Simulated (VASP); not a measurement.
# NaSi16C16 (a cell with a defect) in VASP: a series of runs, part 3 of 3

VASP 6.6.1. Earlier steps stand in the parts before.

### 4 Single point, PBE

The input, INCAR:

```
SYSTEM = NaSi16C16
PREC     = Accurate       ! precision mode
ENCUT    = 520            ! plane-wave cutoff, eV
EDIFF    = 1E-7           ! SCF threshold, eV
ISMEAR   = -1             ! smearing method
SIGMA    = 0.01           ! smearing width, eV
LREAL    = Auto         
LASPH    = .TRUE.         ! aspherical terms in the spheres
NELM     = 60             ! most SCF steps
ALGO     = Normal         ! electronic algorithm
ISIF     = 2              ! what is computed and relaxed
LWAVE    = .FALSE.        ! write WAVECAR
LCHARG   = .FALSE.        ! write CHGCAR
GGA      = PE             ! functional
NBANDS   = 90             ! bands
NELECT   = 134.0
```

The input, KPOINTS:

```
Automatic mesh
0
Gamma
  1 1 1
  0.25 0.25 0.25
```

The input, POSCAR:

```
NaSi16C16
1.0
    6.1879230300      0.0000000600      0.0000000000
   -3.0939615600      5.3588985100      0.0000000000
    0.0000000000      0.0000000000     10.1287833600
Si C Na
16 16 1
Direct
    0.3257623917      0.1623247723      0.9404693201
    0.1677044995      0.3418693201      0.4341744555
    0.0158156889      0.0091378851      0.6608151011
   -0.0032740046      0.0020076887      0.1971372009
    0.3349227169      0.6677280738      0.9379365381
    0.1679946528      0.8335892127      0.4342167113
    0.0070906478      0.5036204725      0.6813031491
   -0.0006865235      0.5032343858      0.1966814699
    0.8378904136      0.1949469556      0.9537173081
    0.6637804637      0.3353746963      0.4378277077
    0.4995271168      0.0044277700      0.6861440069
    0.4957020309      0.0013739708      0.1896542686
    0.8318271698      0.6370113081      0.9550510319
    0.6568145105      0.8320347833      0.4355604067
    0.4979260724      0.4940268910      0.6854378017
    0.4950106084      0.5009430511      0.1904123063
    0.3258457927      0.1608642110      0.7486865629
    0.1647062182      0.3384842961      0.2512920762
   -0.0011117877      0.0021491357      0.4840275308
    0.0005960043      0.0014909780      0.0140906361
    0.3390141453      0.6686109045      0.7506508659
    0.1650028599      0.8363177585      0.2509660746
    0.0005416932      0.5030307991      0.4971989054
    0.0153090743      0.5088917049      0.0122386861
    0.8407029882      0.1847638927      0.7422125376
    0.6619274985      0.3357751517      0.2508340745
    0.4977096328      0.0018115607      0.5004920946
    0.4979447939      0.0018975859      0.0022045096
    0.8339284091      0.6473434687      0.7417335067
    0.6582164065      0.8339739878      0.2505415418
    0.4972907383      0.5005058344      0.4998819523
    0.4957848872      0.4968205622      0.0032424427
   -0.1986935276     -0.1019409095      0.8407012666
```

Potentials or basis: VASP PAW PBE potentials, release 64 (Si, C, Na_pv).

On the command line:

```bash
$ cat potpaw_PBE.64/Si/POTCAR potpaw_PBE.64/C/POTCAR potpaw_PBE.64/Na_pv/POTCAR > POTCAR
$ mpirun -np 1 vasp_std > vasp.out
```

OUTCAR:

```text
SYSTEM = NaSi16C16
   PREC = Accurate
   ENCUT = 520
   EDIFF = 1E-7
   ISMEAR = -1
   LREAL = Auto
   LASPH = .TRUE.
   NELM = 60
   ISIF = 2
   GGA = PE
   NELECT = 134.0

 ion  position               nearest neighbor table
   1  0.326  0.162  0.940-  28 1.89  20 1.90  32 1.90  17 1.94  13 3.04   9 3.08  12 3.08   5 3.09
                             5 3.10  16 3.11   9 3.13  11 3.13  15 3.14   4 3.14
   2  0.168  0.342  0.434-  18 1.85  23 1.87  31 1.89  19 1.89   3 2.91   8 2.98   4 3.01  16 3.03
                            14 3.03   7 3.04   6 3.04  10 3.09  10 3.10  15 3.10   6 3.15
   3  0.016  0.009  0.661-  19 1.79  17 1.88  25 2.05  29 2.10  33 2.15   6 2.89   2 2.91  14 2.98
                            15 3.00  11 3.02   7 3.09   7 3.11
   4  0.997  0.002  0.197-  20 1.85  22 1.87  18 1.88  30 1.89   6 3.01   2 3.01  14 3.02  16 3.09
                            12 3.09   8 3.09   8 3.09  12 3.10  16 3.10   9 3.11  13 3.14   1 3.14
   5  0.335  0.668  0.938-  24 1.87  21 1.90  32 1.90  28 1.91  33 2.69   9 3.01  13 3.03   1 3.09
                             1 3.10  16 3.10  12 3.11  11 3.12  15 3.13   7 3.14
   6  0.168  0.834  0.434-  22 1.86  19 1.88  23 1.88  27 1.89   3 2.89   8 2.99   4 3.01  14 3.03
                            12 3.04   2 3.04   7 3.06  10 3.09  10 3.10  11 3.11   2 3.15
   7  0.007  0.504  0.681-  29 1.81  25 1.82  23 1.87  21 1.91   2 3.04   6 3.06  15 3.07  11 3.07
                            10 3.08   3 3.09   3 3.11  11 3.12  15 3.12   5 3.14
   8  0.999  0.503  0.197-  18 1.85  22 1.87  24 1.87  26 1.89  13 2.93   9 2.96   2 2.98   6 2.99
                            10 3.03  16 3.08  12 3.08   4 3.09   4 3.09  12 3.11  16 3.11
   9  0.838  0.195  0.954-  24 1.79  28 1.89  20 2.01  33 2.08  25 2.14  13 2.75   8 2.96   5 3.01
                            12 3.02   1 3.08   4 3.11   1 3.13
  10  0.664  0.335  0.438-  31 1.89  26 1.89  27 1.90  23 1.90   8 3.03  15 3.05   7 3.08  11 3.08
                            16 3.08  12 3.09   6 3.09   2 3.09  14 3.09  14 3.10   2 3.10   6 3.10
  11  0.500  0.004  0.686-  17 1.88  27 1.88  21 1.92  25 1.92  33 2.76   3 3.02  15 3.03   7 3.07
                            10 3.08  14 3.09   6 3.11   7 3.12   5 3.12   1 3.13
  12  0.496  0.001  0.190-  30 1.87  22 1.88  26 1.90  28 1.90   9 3.02   6 3.04  14 3.06   8 3.08
                             1 3.08  10 3.09   4 3.09  16 3.09  16 3.09   4 3.10   8 3.11   5 3.11
  13  0.832  0.637  0.955-  24 1.78  32 1.87  20 2.04  33 2.07  29 2.16   9 2.75   8 2.93  16 3.00
                             5 3.03   1 3.04   4 3.14
  14  0.657  0.832  0.436-  30 1.87  27 1.88  31 1.89  19 1.90   3 2.98   4 3.02   6 3.03   2 3.03
                            16 3.05  12 3.06  11 3.09  10 3.09  10 3.10  15 3.11
  15  0.498  0.494  0.685-  31 1.88  29 1.89  17 1.90  21 1.91  33 2.75   3 3.00  11 3.03  10 3.05
                             7 3.07   2 3.10  14 3.11   7 3.12   5 3.13   1 3.14
  16  0.495  0.501  0.190-  18 1.87  26 1.88  30 1.89  32 1.90  13 3.00   2 3.03  14 3.05   8 3.08
                            10 3.08   4 3.09  12 3.09  12 3.09   5 3.10   4 3.10   8 3.11   1 3.11
  17  0.326  0.161  0.749-  11 1.88   3 1.88  15 1.90   1 1.94
  18  0.165  0.338  0.251-   2 1.85   8 1.85  16 1.87   4 1.88
  19  0.999  0.002  0.484-   3 1.79   6 1.88   2 1.89  14 1.90
  20  0.001  0.001  0.014-   4 1.85   1 1.90   9 2.01  13 2.04  33 2.06
  21  0.339  0.669  0.751-   5 1.90  15 1.91   7 1.91  11 1.92
  22  0.165  0.836  0.251-   6 1.86   8 1.87   4 1.87  12 1.88
  23  0.001  0.503  0.497-   7 1.87   2 1.87   6 1.88  10 1.90
  24  0.015  0.509  0.012-  13 1.78   9 1.79   8 1.87   5 1.87
  25  0.841  0.185  0.742-   7 1.82  11 1.92  33 1.94   3 2.05   9 2.14
  26  0.662  0.336  0.251-  16 1.88   8 1.89  10 1.89  12 1.90
  27  0.498  0.002  0.500-  11 1.88  14 1.88   6 1.89  10 1.90
  28  0.498  0.002  0.002-   1 1.89   9 1.89  12 1.90   5 1.91
  29  0.834  0.647  0.742-   7 1.81  15 1.89  33 1.94   3 2.10  13 2.16
  30  0.658  0.834  0.251-  12 1.87  14 1.87  16 1.89   4 1.89
  31  0.497  0.501  0.500-  15 1.88  10 1.89   2 1.89  14 1.89
  32  0.496  0.497  0.003-  13 1.87  16 1.90   5 1.90   1 1.90
  33  0.801  0.898  0.841-  29 1.94  25 1.94  20 2.06  13 2.07   9 2.08   3 2.15   5 2.69  15 2.75
                            11 2.76

  LATTYP: Found a hexagonal cell.
 ALAT       =     6.1879230300
 C/A-ratio  =     1.6368631786

  Lattice vectors:
[... 168 lines left out ...]
   ISPIN  =      1    spin polarized calculation?
   LNONCOLLINEAR =      F non collinear calculations
   LSORBIT =      F    spin-orbit coupling
   LASPH  =      T    aspherical Exc in radial PAW
   ENCUT  =  520.0 eV  38.22 Ry    6.18 a.u.  11.51 11.51 18.83*2*pi/ulx,y,z
   NELM   =     60;   NELMIN=  2; NELMDL= -5     # of ELM steps
   EDIFF  = 0.1E-06   stopping-criterion for ELM
   LREAL  =      T    real-space projection
   EDIFFG = 0.1E-05   stopping-criterion for IOM
   NSW    =      0    number of steps for IOM
   IBRION =     -1    ionic relax: 0-MD 1-quasi-New 2-CG
   NFREE  =      0    steps in history (QN), initial steepest desc. (CG)
   ISIF   =      2    stress and relaxation
   ISYM   =      2    0-nonsym 1-usesym 2-fastsym
   POTIM  = 0.5000    time-step for ionic-motion
   TEBEG  =    0.0;   TEEND  =   0.0 temperature during run
   PSTRESS=    0.0 pullay stress
   NELECT =     134.0000    total number of electrons
   NUPDOWN=      -1.0000    fix difference up-down
   EMIN   =  10.00;   EMAX   =-10.00  energy-range for DOS
   EFERMI =   0.00;   METHOD = LEGACY
   ISMEAR =    -1;   SIGMA  =   0.01  broadening in eV -4-tet -1-fermi 0-gaus
   EFERMI_NEDOS =   21; number of points for ismear=-14 and -15
   IALGO  =     38    algorithm
   IMIX   =      4    mixing-type and parameters
     AMIX     =   0.40;   BMIX     =  1.00
     AMIX_MAG =   1.60;   BMIX_MAG =  1.00
  volume/ion in A,a.u.               =      10.18        68.68
  Fermi-wavevector in a.u.,A,eV,Ry     =   1.205176  2.277453 19.761775  1.452450
  Thomas-Fermi vector in A             =   2.340880
   LORBIT       =      0    0 simple, 1 ext, 2 COOP (PROOUT), +10 PAW based schemes
   GGA     = PE    functional components
   LHFCALC =     F    Hartree Fock is set to
   AEXX    =    0.0000 exact exchange contribution
   IVDW    =     0    specifies the selected vdW correction
   LEPSILON=     F    determine dielectric tensor
   LRPA    =     F    only Hartree local field effects (RPA)
 non-spin polarized calculation
  energy-cutoff  :      520.00
  volume of cell :      335.88
 maximum number of plane-waves:      9024
 NGX is ok and might be reduce to    48

 number of electron     134.0000002 magnetization

 Free energy of the ion-electron system (eV)
  ---------------------------------------------------
  ext. energy  EPLUGINS =         0.00000000
  ---------------------------------------------------
  free energy    TOTEN  =      -249.24995570 eV

  energy without entropy =     -249.24995570  energy(sigma->0) =     -249.24995570

 E-fermi :   7.9004     XC(G=0): -11.4076

 val. band max:        7.6475443314   @ k =  -0.2500  -0.2500   0.2500
 cond. band min:      11.5481328613   @ k =   0.2500   0.2500   0.2500
 fundamental gap:      3.9005885299
 Fermi energy:         7.9004223667

 k-point     1 :       0.2500    0.2500    0.2500
  band No.  band energies     occupation
      1     -15.6764      2.00000
      2     -15.5755      2.00000
      3     -15.2542      2.00000
      4      -6.4039      2.00000
      5      -5.8375      2.00000
      6      -5.4611      2.00000
[... 481 lines left out ...]
     78      13.6616      0.00000
     79      13.7266      0.00000
 [bands above 79 left out]

------------------------ aborting loop because EDIFF is reached ----------------------------------------

  FORCE on cell =-STRESS in cart. coord.  units (eV):
  Direction    XX          YY          ZZ          XY          YZ          ZX
  --------------------------------------------------------------------------------------
  -------------------------------------------------------------------------------------
  Total       -2.9572637      5.7601242     19.3388401    -10.1376881     -0.7518739     -0.8381855
  in kB      -14.1066181     27.4767085     92.2493438    -48.3583849     -3.5865581     -3.9982781
  external PRESSURE =      35.2064781 kB  Pullay stress =       0.0000000 kB

 VOLUME and BASIS-vectors are now :
 -----------------------------------------------------------------------------
  energy-cutoff  :      520.00
  volume of cell :      335.88
      direct lattice vectors                 reciprocal lattice vectors
     6.187923030  0.000000060  0.000000000     0.161605112  0.093302757  0.000000000
    -3.093961560  5.358898510  0.000000000    -0.000000002  0.186605511  0.000000000
     0.000000000  0.000000000 10.128783360     0.000000000  0.000000000  0.098728541

 POSITION                                       TOTAL-FORCE (eV/Angst)
 -----------------------------------------------------------------------------------
      1.51357      0.86988      9.52581        -0.243597     -0.031682     -0.365913
     -0.01999      1.83204      4.39766         0.171065     -0.148264      0.025290
      0.06959      0.04897      6.69325         0.324102      0.069426      0.611649
      6.16145      0.01076      1.99676        -0.056312      0.086536     -0.251730
      0.00655      3.57829      9.50016        -0.056335      0.088443      0.083716
     -1.53955      4.46712      4.39809         0.089289      0.029822      0.013321
[... 25 lines left out ...]
      1.53073      2.66241      0.03284         0.228970     -0.019945     -0.171988
      2.17986      4.81261      8.51528        -3.710822     -2.037405      0.214643
 -----------------------------------------------------------------------------------
    total drift:                                0.039349     -0.032115     -0.032661

  FREE ENERGIE OF THE ION-ELECTRON SYSTEM (eV)
  ---------------------------------------------------
  free  energy   TOTEN  =      -249.2499557030 eV

  energy  without entropy=     -249.2499557030  energy(sigma->0) =     -249.24995570
```

It took 6.9 min on 1 thread of Intel Xeon Platinum 8488C (Sapphire Rapids), shared host; peak memory 0.46 GiB.

What came out:

* Free energy: -249.2500 eV
* Largest force: 4.239 eV/Å

Forces in eV/Å, atoms in the order of the input:
```
Si  -0.244 -0.032 -0.366
Si   0.171 -0.148  0.025
Si   0.324  0.069  0.612
Si  -0.056  0.087 -0.252
Si  -0.056  0.088  0.084
Si   0.089  0.030  0.013
Si   0.314  0.107 -0.151
Si  -0.046  0.112  0.113
Si  -0.002  0.481  0.142
Si   0.145 -0.041 -0.010
Si   0.215  0.174 -0.078
Si  -0.059  0.089 -0.054
Si   0.450  0.088  0.003
Si   0.230  0.015  0.053
Si   0.212 -0.128 -0.059
Si  -0.038  0.094 -0.061
C   -0.045  0.217  0.167
C    0.222 -0.173 -0.013
C   -0.057  0.074  0.403
C    0.127 -0.045 -0.431
C    0.037  0.149  0.020
C    0.186 -0.044  0.013
C   -0.032  0.060 -0.108
C    0.355 -0.006  0.238
C   -0.064  0.474 -0.182
C    0.208 -0.087 -0.011
C   -0.058  0.060 -0.007
C    0.263  0.162 -0.121
C    0.510  0.124 -0.043
C    0.248 -0.054 -0.027
C   -0.066  0.064  0.044
C    0.229 -0.020 -0.172
Na  -3.711 -2.037  0.215
```

Caveat: the k points lie up to 0.59 Å⁻¹ apart; the cell carries a net charge on a neutralising background, which shifts energy and pressure; the cell is charged against a uniform background, so pressure and absolute levels hang on convention.

### 5 Single point, PBE

The input, INCAR:

```
SYSTEM = NaSi16C16
PREC = Accurate
ENCUT = 520
EDIFF = 1E-7
ISMEAR = -1
SIGMA = 0.01
LREAL = Auto
LASPH = .TRUE.
NELM = 100
ALGO = Normal
ISIF = 2
LWAVE = .FALSE.
LCHARG = .TRUE.
GGA = PE
LELF = .TRUE.
LVHAR = .TRUE.
NELECT = 134.0
NBANDS = 90
```

The input, KPOINTS:

```
Automatic mesh
0
Gamma
  2 2 2
  0.5 0.5 0.5
```

The input, POSCAR:

```
NaSi16C16
1.0
    6.1879230300      0.0000000600      0.0000000000
   -3.0939615600      5.3588985100      0.0000000000
    0.0000000000      0.0000000000     10.1287833600
Si C Na
16 16 1
Direct
    0.3371405300      0.1705813000      0.9466965100
    0.1712903100      0.3485022000      0.4335783400
    0.0083999200      0.0074199400      0.6480783400
   -0.0010358100      0.0053048800      0.2019636700
    0.3362336000      0.6704833800      0.9365593800
    0.1715694300      0.8345835100      0.4336433000
    0.0018025700      0.5026281900      0.6842670400
    0.0009497400      0.5059764900      0.1939775100
    0.8268067700      0.1849508600      0.9529476600
    0.6661869400      0.3385153100      0.4380314000
    0.4983022200      0.0029901000      0.6870163200
    0.4977272600      0.0041473800      0.1906706500
    0.8206315300      0.6391638500      0.9547159800
    0.6561911000      0.8337472900      0.4345837800
    0.4965876600      0.4984563900      0.6861921700
    0.4969706100      0.5041082000      0.1916224400
    0.3259616500      0.1631705700      0.7463850500
    0.1672789200      0.3436833200      0.2516407900
    0.0010893300      0.0053978500      0.4765664100
    0.0005661700      0.0038977000      0.0228887900
    0.3350695300      0.6685673800      0.7504682600
    0.1675387000      0.8377424500      0.2512401300
    0.0014538800      0.5053826700      0.4989820900
    0.0095023800      0.5078579900      0.0087291700
    0.8311675400      0.1763192100      0.7429151900
    0.6645748900      0.3390300000      0.2510773500
    0.4998522400      0.0047505500      0.5007796900
    0.4958582400      0.0012487300      0.0042887400
    0.8250600300      0.6491686700      0.7419001200
    0.6593331600      0.8365928600      0.2509830100
    0.4996177600      0.5037450700      0.5000023700
    0.4928748100      0.4993054300      0.0057670600
   -0.0486360000     -0.0280180900      0.8383688500
```

On the command line:

```bash
$ cat potpaw_PBE.64/Si/POTCAR potpaw_PBE.64/C/POTCAR potpaw_PBE.64/Na_pv/POTCAR > POTCAR
$ mpirun -np 1 vasp_std > vasp.out
```

It took 14 min on 1 thread of Intel Xeon Platinum 8488C (Sapphire Rapids), shared host; peak memory 0.53 GiB.

It converged, with:

```
Free energy   : -241.9294 eV
Largest force : 0.448 eV/Å
```

Forces in eV/Å, atoms in the order of the input:
```
Si  -0.069  0.075  0.060
Si   0.118 -0.074  0.085
Si  -0.029  0.000 -0.004
Si  -0.097  0.067  0.010
Si  -0.115  0.057  0.076
Si   0.109 -0.055  0.068
Si   0.052 -0.098  0.159
Si  -0.094  0.084  0.080
Si  -0.222  0.084  0.237
Si   0.110 -0.060  0.101
Si   0.169  0.009  0.116
Si  -0.104  0.055  0.116
Si  -0.050  0.053  0.133
Si   0.148 -0.026  0.072
Si   0.082 -0.116  0.115
Si  -0.092  0.089  0.125
C   -0.158  0.152  0.003
C    0.153 -0.124 -0.091
C   -0.113  0.035 -0.149
C   -0.064 -0.095  0.204
C   -0.137  0.073 -0.069
C    0.182 -0.116 -0.078
C   -0.064  0.043 -0.128
C   -0.014 -0.212 -0.060
C   -0.286  0.168 -0.301
C    0.180 -0.100 -0.116
C   -0.093  0.012 -0.092
C    0.154  0.100 -0.117
C    0.009  0.052 -0.101
C    0.184 -0.106 -0.103
C   -0.152  0.051 -0.034
C    0.166 -0.086 -0.187
Na   0.136  0.009 -0.131
```

Levels at points of the mesh, in eV from the Fermi level:
```
           k point  band 64  band 65  band 66  band 67  band 68  band 69  band 70  band 71
(0.25, 0.25, 0.25)    -1.31    -1.22    -1.04    -0.72     3.07     3.26     3.55     3.69
```

Caveat: the k points lie up to 0.59 Å⁻¹ apart; the cell carries a net charge on a neutralising background, which shifts energy and pressure; the cell is charged against a uniform background, so pressure and absolute levels hang on convention.
